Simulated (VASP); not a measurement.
Set up this calculation in VASP 6.6.1, as the native input.

| Property | Result |
| --- | --- |
| Task | relaxation of the atoms |
| Functional | PBE |
| Potentials or basis | VASP PAW PBE potentials, release 64 (Si, W_sv, Cl) |
| Cutoff | 520 eV |
| k mesh | 8 × 8 × 1 |
| Occupations | gaussian, width 0.1 eV |
| Spin | no spin polarisation |
| Dipole correction | yes |
| Atoms held fixed (from 0) | [0, 1, 2, 3, 4, 5] |
| Further INCAR settings | ALGO = Fast; EDIFF = 1e-07; IBRION = 2; EDIFFG = -0.025; NSW = 36 |
| Atoms held along some axes (from 0) | atom 6 along a and b |

The structure of Si4W2Cl lies in POSCAR:

```
Si4W2Cl
1.0
    3.2290359795      0.0000000000      0.0000000000
    0.0000000000      3.2290359795      0.0000000000
    0.0000000000      0.0000000000     21.9368337387
Si W Cl
4 2 1
Selective dynamics
Direct
    0.0000000000      0.0000000000      0.1823417202  F F F
    0.0000000000      0.0000000000      0.3010024140  F F F
    0.5000000000      0.5000000000      0.3590131320  F F F
    0.5000000000      0.5000000000      0.4757675544  F F F
    0.5000000000      0.5000000000      0.2416720671  F F F
    0.0000000000      0.0000000000      0.4178417948  F F F
    0.6250000000      0.8750000000      0.5599507992  F F T
```

The input as run:

INCAR

```
PREC = Accurate ; ENCUT = 520
EDIFF = 1E-7 ; ISMEAR = 0
SIGMA = 0.1 ; LREAL = F
LASPH = T ; NELM = 80
ALGO = Fast ; ISIF = 2
LWAVE = F ; LCHARG = F
LDIPOL = T ; IDIPOL = 3
DIPOL = 0.5 0.5 0.363 ; GGA = PE
IBRION = 2 ; NSW = 36
EDIFFG = -0.025 ; KPAR = 4
```

KPOINTS

```
Automatic mesh
0
Gamma
  8 8 1
```

Potentials or basis: VASP PAW PBE potentials, release 64 (Si, W_sv, Cl).

Launch:

```sh
$ cat potpaw_PBE.64/Si/POTCAR potpaw_PBE.64/W_sv/POTCAR potpaw_PBE.64/Cl/POTCAR > POTCAR
$ mpirun -np 4 vasp_std > vasp.out
```

It gave:

```
Energy gained by relaxing : 0.1 meV/atom
Ionic steps               : 3
Band gap on the k mesh    : zero (an odd number of electrons rules out a gap without spin polarisation)
```

Caveat: spin-orbit coupling is left out, which moves the levels of the heavy elements; an odd number of electrons without spin polarisation forces a metal; a magnetic or distorted state may lie lower.

Wall time 5 min on 4 MPI ranks on Oxide Virtual Turin-like Processor (shared host), peak memory 0.43 GiB a rank.
